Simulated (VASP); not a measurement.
# BRu4 (I4/mmm) in VASP: notebook

BRu4 is run at these levels: PBE; tasks: single point.

All numbers are computed with VASP 6.6.1; they aren't measurements. Logs are shortened: lines on timing, memory, paths and dates and some standing lists are left out, and cuts for length are marked.

**1. The cell of the first run**

The structure is tetragonal, space group I4/mmm (No. 139). The conventional cell has a = 6.864 Å, b = 6.864 Å, c = 2.718 Å, α = 90.00°, β = 90.00°, γ = 90.00°. B (site symmetry 4/mmm) has 8 Ru at 2.28 Å and 2 B at 2.72 Å within 3.0 Å. Within 3.0 Å of Ru (site symmetry m2m) lie 2 B at 2.28 Å and 8 Ru at 2.60 to 2.72 Å.

The cell was generated, and may not be a known phase.

**2. Single point, PBE**

INCAR reads:

```
SYSTEM = BRu4
PREC = Accurate
ENCUT = 500
EDIFF = 1E-6
ISMEAR = 0
SIGMA = 0.2
LREAL = .False.
LASPH = .True.
NELM = 120
ALGO = Normal
ISIF = 2
LWAVE = .False.
LCHARG = .False.
GGA = PE
NBANDS = 38
GGA_COMPAT = .False.
```

KPOINTS reads:

```
regular mesh
0
Gamma
  5 5 5
  0 0 0
```

POSCAR reads:

```
BRu4
1.0
   -3.4321868206      3.4321868206      1.3590756498
    3.4321868206     -3.4321868206      1.3590756498
    3.4321868206      3.4321868206     -1.3590756498
B Ru
1 4
Direct
    0.0000000000      0.0000000000      0.0000000000
    0.5000000000      0.2326245783      0.7326245783
    0.5000000000      0.7673754217      0.2673754217
    0.2326245783      0.5000000000      0.7326245783
    0.7673754217      0.5000000000      0.2673754217
```

Potentials or basis: VASP PAW PBE potentials, release 64 (B, Ru_pv).

The run is started by

```bash
$ cat potpaw_PBE.64/B/POTCAR potpaw_PBE.64/Ru_pv/POTCAR > POTCAR
$ mpirun -np 1 vasp_std > vasp.out
```

OUTCAR:

```text
SYSTEM = BRu4
   PREC = Accurate
   ENCUT = 500
   EDIFF = 1E-6
   ISMEAR = 0
   LREAL = .False.
   LASPH = .True.
   NELM = 120
   ISIF = 2
   GGA = PE

 ion  position               nearest neighbor table
   1  0.000  0.000  0.000-   5 2.28   3 2.28   2 2.28   4 2.28   5 2.28   3 2.28   2 2.28   4 2.28

   2  0.500  0.233  0.733-   1 2.28   1 2.28   4 2.60   5 2.60   5 2.64   5 2.64   4 2.64   4 2.64
                             3 3.19
   3  0.500  0.767  0.267-   1 2.28   1 2.28   4 2.60   5 2.60   4 2.64   4 2.64   5 2.64   5 2.64
                             2 3.19
   4  0.233  0.500  0.733-   1 2.28   1 2.28   2 2.60   3 2.60   3 2.64   3 2.64   2 2.64   2 2.64
                             5 3.19
   5  0.767  0.500  0.267-   1 2.28   1 2.28   2 2.60   3 2.60   2 2.64   2 2.64   3 2.64   3 2.64
                             4 3.19

  LATTYP: Found a body centered tetragonal cell.
 ALAT       =     6.8643736412
 C/A-ratio  =     0.3959795084

  Lattice vectors:

 A1 = (  -3.4321868206,   3.4321868206,   1.3590756498)
 A2 = (   3.4321868206,  -3.4321868206,   1.3590756498)
 A3 = (   3.4321868206,   3.4321868206,  -1.3590756498)

Analysis of symmetry for initial positions (statically):
=====================================================================
 Subroutine PRICEL returns:
 Original cell was already a primitive cell.

 Routine SETGRP: Setting up the symmetry group for a
 body centered tetragonal supercell.

 Subroutine GETGRP returns: Found 16 space group operations
 (whereof 16 operations were pure point group operations)
 out of a pool of 16 trial point group operations.

The static configuration has the point symmetry D_4h.

Analysis of symmetry for dynamics (positions and initial velocities):
=====================================================================
 Subroutine PRICEL returns:
 Original cell was already a primitive cell.

 Routine SETGRP: Setting up the symmetry group for a
 body centered tetragonal supercell.

 Subroutine GETGRP returns: Found 16 space group operations
 (whereof 16 operations were pure point group operations)
 out of a pool of 16 trial point group operations.

The dynamic configuration has the point symmetry D_4h.

 Subroutine INISYM returns: Found 16 space group operations
 (whereof 16 operations are pure point group operations),
 and found     1 'primitive' translations

----------------------------------------------------------------------------------------

                                     Primitive cell

  volume of cell :      64.0391

  direct lattice vectors                    reciprocal lattice vectors
    -3.432186821  3.432186821  1.359075650     0.000000000  0.145679716  0.367897107
     3.432186821 -3.432186821  1.359075650     0.145679716  0.000000000  0.367897107
     3.432186821  3.432186821 -1.359075650     0.145679716  0.145679716  0.000000000

  length of vectors
     5.040525703  5.040525703  5.040525703     0.395690360  0.395690360  0.206022230

  position of ions in fractional coordinates (direct lattice)
     0.000000000  0.000000000  0.000000000
     0.500000000  0.232624578  0.732624578
     0.500000000  0.767375422  0.267375422
     0.232624578  0.500000000  0.732624578
     0.767375422  0.500000000  0.267375422

  ion indices of the primitive-cell ions
   primitive index   ion index
                 1           1
                 2           2
                 3           3
                 4           4
                 5           5

----------------------------------------------------------------------------------------

 KPOINTS: regular mesh

Automatic generation of k-mesh.
 Grid dimensions read from file:
 generate k-points for:    5    5    5

 Generating k-lattice:

  Cartesian coordinates                     Fractional coordinates (reciprocal lattice)
     0.000000000  0.029135943  0.073579421     0.200000000  0.000000000  0.000000000
     0.029135943  0.000000000  0.073579421     0.000000000  0.200000000  0.000000000
     0.029135943  0.029135943  0.000000000     0.000000000  0.000000000  0.200000000

  Length of vectors
     0.079138072  0.079138072  0.041204446

  Shift w.r.t. Gamma in fractional coordinates (k-lattice)
     0.000000000  0.000000000  0.000000000

 Subroutine IBZKPT returns following result:
 ===========================================

 Found     18 irreducible k-points:

 Following reciprocal coordinates:
            Coordinates               Weight
  0.000000  0.000000  0.000000      1.000000
  0.200000 -0.000000  0.000000      8.000000
  0.400000 -0.000000  0.000000      8.000000
  0.200000  0.200000  0.000000      8.000000
  0.400000  0.200000  0.000000     16.000000
 -0.400000  0.200000 -0.000000     16.000000
[... 10 lines left out ...]
 -0.400000  0.400000  0.400000      4.000000
 -0.400000 -0.400000  0.400000      2.000000
   k-points           NKPTS =     18   k-points in BZ     NKDIM =     18   number of bands    NBANDS=     38
   number of dos      NEDOS =    301   number of ions     NIONS =      5
   total plane-waves  NPLWV =  64000
   dimension x,y,z NGX =    40 NGY =   40 NGZ =   40
   dimension x,y,z NGXF=    80 NGYF=   80 NGZF=   80
   ions per type =               1   4
   NGX,Y,Z   is equivalent  to a cutoff of  13.19, 13.19, 13.19 a.u.
   NGXF,Y,Z  is equivalent  to a cutoff of  26.39, 26.39, 26.39 a.u.
 SYSTEM =  BRu4
   PREC   = accura    normal or accurate (medium, high low for compatibility)
   ISTART =      0    job   : 0-new  1-cont  2-samecut
   ICHARG =      2    charge: 1-file 2-atom 10-const
   ISPIN  =      1    spin polarized calculation?
   LNONCOLLINEAR =      F non collinear calculations
   LSORBIT =      F    spin-orbit coupling
   LASPH  =      T    aspherical Exc in radial PAW
   ENCUT  =  500.0 eV  36.75 Ry    6.06 a.u.   9.19  9.19  9.19*2*pi/ulx,y,z
   NELM   =    120;   NELMIN=  2; NELMDL= -5     # of ELM steps
   EDIFF  = 0.1E-05   stopping-criterion for ELM
   LREAL  =      F    real-space projection
[... 7 lines left out ...]
   TEBEG  =    0.0;   TEEND  =   0.0 temperature during run
   PSTRESS=    0.0 pullay stress
   NELECT =      59.0000    total number of electrons
   NUPDOWN=      -1.0000    fix difference up-down
   EMIN   =  10.00;   EMAX   =-10.00  energy-range for DOS
   EFERMI =   0.00;   METHOD = LEGACY
   ISMEAR =     0;   SIGMA  =   0.20  broadening in eV -4-tet -1-fermi 0-gaus
   EFERMI_NEDOS =   21; number of points for ismear=-14 and -15
   IALGO  =     38    algorithm
   IMIX   =      4    mixing-type and parameters
     AMIX     =   0.40;   BMIX     =  1.00
     AMIX_MAG =   1.60;   BMIX_MAG =  1.00
  volume/ion in A,a.u.               =      12.81        86.43
  Fermi-wavevector in a.u.,A,eV,Ry     =   1.592980  3.010296 34.525948  2.537586
  Thomas-Fermi vector in A             =   2.691281
   LORBIT       =      0    0 simple, 1 ext, 2 COOP (PROOUT), +10 PAW based schemes
   GGA     = PE    functional components
   LHFCALC =     F    Hartree Fock is set to
   AEXX    =    0.0000 exact exchange contribution
   IVDW    =     0    specifies the selected vdW correction
   LEPSILON=     F    determine dielectric tensor
   LRPA    =     F    only Hartree local field effects (RPA)
 non-spin polarized calculation
 Gauss-broadening in eV      SIGMA  =   0.20
  energy-cutoff  :      500.00
  volume of cell :       64.04
 maximum number of plane-waves:      1641
 NGX is ok and might be reduce to    40

 number of electron      58.9999990 magnetization

 Free energy of the ion-electron system (eV)
  ---------------------------------------------------
  ext. energy  EPLUGINS =         0.00000000
  ---------------------------------------------------
  free energy    TOTEN  =       -42.23842602 eV

  energy without entropy =      -42.12762841  energy(sigma->0) =      -42.18302722

 E-fermi :  11.3148     XC(G=0): -13.5678

 val. band max:       11.3035617698   @ k =  -0.4000   0.4000   0.4000
 cond. band min:      11.3286639954   @ k =  -0.2000   0.4000   0.2000
 fundamental gap:      0.0251022256
 Fermi energy:        11.3147546888

 k-point     1 :       0.0000    0.0000    0.0000
  band No.  band energies     occupation
      1     -32.0285      2.00000
      2     -31.8364      2.00000
      3     -31.7892      2.00000
      4     -31.7892      2.00000
      5     -31.2165      2.00000
      6     -31.1294      2.00000
[... 30 lines left out ...]
     37      13.7992      0.00000
     38      18.6360      0.00000

 k-point     2 :       0.2000   -0.0000    0.0000
  band No.  band energies     occupation
      1     -31.9564      2.00000
      2     -31.7490      2.00000
      3     -31.7397      2.00000
      4     -31.7322      2.00000
      5     -31.4287      2.00000
      6     -31.3304      2.00000
[... 30 lines left out ...]
     37      16.3270      0.00000
     38      17.4744      0.00000

 k-point     3 :       0.4000   -0.0000    0.0000
  band No.  band energies     occupation
      1     -31.8560      2.00000
      2     -31.7623      2.00000
      3     -31.7335      2.00000
      4     -31.7152      2.00000
      5     -31.5788      2.00000
      6     -31.5221      2.00000
[... 30 lines left out ...]
     37      17.7639      0.00000
     38      18.1385      0.00000

 k-point     4 :       0.2000    0.2000    0.0000
  band No.  band energies     occupation
      1     -31.8890      2.00000
      2     -31.7652      2.00000
      3     -31.7249      2.00000
      4     -31.6870      2.00000
      5     -31.6067      2.00000
      6     -31.5259      2.00000
[... 30 lines left out ...]
     37      17.5235      0.00000
     38      19.2523      0.00000
[... 457 lines left out ...]
      4     -31.6657      2.00000
      5     -31.6020      2.00000
      6     -31.5080      2.00000
[... 30 lines left out ...]
     37      17.4782      0.00000
     38      19.1841      0.00000

 k-point    17 :      -0.4000    0.4000    0.4000
  band No.  band energies     occupation
      1     -31.6900      2.00000
      2     -31.5970      2.00000
      3     -31.5587      2.00000
      4     -31.5175      2.00000
      5     -31.3719      2.00000
      6     -31.3185      2.00000
[... 30 lines left out ...]
     37      17.3284      0.00000
     38      18.0117      0.00000

 k-point    18 :      -0.4000   -0.4000    0.4000
  band No.  band energies     occupation
      1     -31.6384      2.00000
      2     -31.5755      2.00000
      3     -31.4832      2.00000
      4     -31.4832      2.00000
      5     -31.4621      2.00000
      6     -31.4621      2.00000
[... 30 lines left out ...]
     37      15.8659      0.00000
     38      18.9175      0.00000

------------------------ aborting loop because EDIFF is reached ----------------------------------------

  FORCE on cell =-STRESS in cart. coord.  units (eV):
  Direction    XX          YY          ZZ          XY          YZ          ZX
  --------------------------------------------------------------------------------------
  -------------------------------------------------------------------------------------
  Total        0.2894522      0.2894522     -0.0352810      0.0000000     -0.0000000     -0.0000000
  in kB        7.2417239      7.2417239     -0.8826843      0.0000000     -0.0000000     -0.0000000
  external PRESSURE =       4.5335879 kB  Pullay stress =       0.0000000 kB

 VOLUME and BASIS-vectors are now :
 -----------------------------------------------------------------------------
  energy-cutoff  :      500.00
  volume of cell :       64.04
      direct lattice vectors                 reciprocal lattice vectors
    -3.432186821  3.432186821  1.359075650     0.000000000  0.145679716  0.367897107
     3.432186821 -3.432186821  1.359075650     0.145679716  0.000000000  0.367897107
     3.432186821  3.432186821 -1.359075650     0.145679716  0.145679716  0.000000000

 POSITION                                       TOTAL-FORCE (eV/Angst)
 -----------------------------------------------------------------------------------
      0.00000      0.00000      0.00000        -0.000000      0.000000     -0.000000
      1.59682      3.43219      0.00000        -0.018429      0.000000      0.000000
      1.83536      0.00000      1.35908         0.018429      0.000000     -0.000000
      3.43219      1.59682      0.00000        -0.000000     -0.018429      0.000000
      0.00000      1.83536      1.35908        -0.000000      0.018429     -0.000000
 -----------------------------------------------------------------------------------
    total drift:                               -0.000000     -0.000000      0.000000

  FREE ENERGIE OF THE ION-ELECTRON SYSTEM (eV)
  ---------------------------------------------------
  free  energy   TOTEN  =       -42.2384260245 eV

  energy  without entropy=      -42.1276284064  energy(sigma->0) =      -42.18302722
```

Wall time 1.8 min (1 thread of Intel Xeon 8481C, shared host); peak memory 0.24 GiB.

What came out:

| Quantity | Value |
| --- | --- |
| Free energy | -42.2384 eV |
| Pressure | 0.5 GPa |
| Largest force | 0.018 eV/Å |
| Band gap on the k mesh | zero (an odd number of electrons rules out a gap without spin polarisation) |

Forces on the atoms (eV/Å):
```
B    0.000  0.000  0.000
Ru  -0.018  0.000  0.000
Ru   0.018  0.000  0.000
Ru   0.000 -0.018  0.000
Ru   0.000  0.018  0.000
```

Caveat: the k points lie up to 0.50 Å⁻¹ apart, too coarse for converged energies and pressures of a metal.

**3. Single point, PBE**

This run uses another cell than the first one, of 12.85 Å³/atom.

INCAR is that of step 2.

KPOINTS is that of step 2.

POSCAR reads:

```
BRu4
1.0
   -2.0358675323      2.0358675323      3.8745633730
    2.0358675323     -2.0358675323      3.8745633730
    2.0358675323      2.0358675323     -3.8745633730
B Ru
1 4
Direct
    0.5000000000      0.5000000000      0.0000000000
    0.5000000000      0.0000000000      0.5000000000
    0.0000000000      0.5000000000      0.5000000000
    0.2398664033      0.2398664033      0.0000000000
    0.7601335967      0.7601335967      0.0000000000
```

Potentials or basis: VASP PAW PBE potentials, release 64 (B, Ru_pv).

The run is started by

```bash
$ cat potpaw_PBE.64/B/POTCAR potpaw_PBE.64/Ru_pv/POTCAR > POTCAR
$ mpirun -np 1 vasp_std > vasp.out
```

It took 80 s on 1 thread of Intel Xeon 8481C, shared host; peak memory 0.21 GiB.

Results (log left out):

| Item | Value |
| --- | --- |
| Free energy | -42.8080 eV |
| Pressure | -0.4 GPa |
| Largest force | 0.026 eV/Å |
| Band gap on the k mesh | zero (an odd number of electrons rules out a gap without spin polarisation) |

Forces on the atoms (eV/Å):
```
B    0.000  0.000  0.000
Ru   0.000  0.000  0.000
Ru   0.000  0.000  0.000
Ru   0.000  0.000 -0.026
Ru   0.000  0.000  0.026
```

Stress tensor (GPa, compression positive):
```
-0.50  0.00  0.00
 0.00 -0.50  0.00
 0.00  0.00 -0.17
```

Levels at points of the mesh, in eV from the Fermi level:
```tsv
k point	band 26	band 27	band 28	band 29	band 30	band 31	band 32	band 33
(0.00, 0.00, 0.00)	-1.39	-0.50	-0.43	0.73	0.95	1.26	1.35	1.35
```

The gap in the log of VASP goes by the Fermi energy; the results here count the filled bands.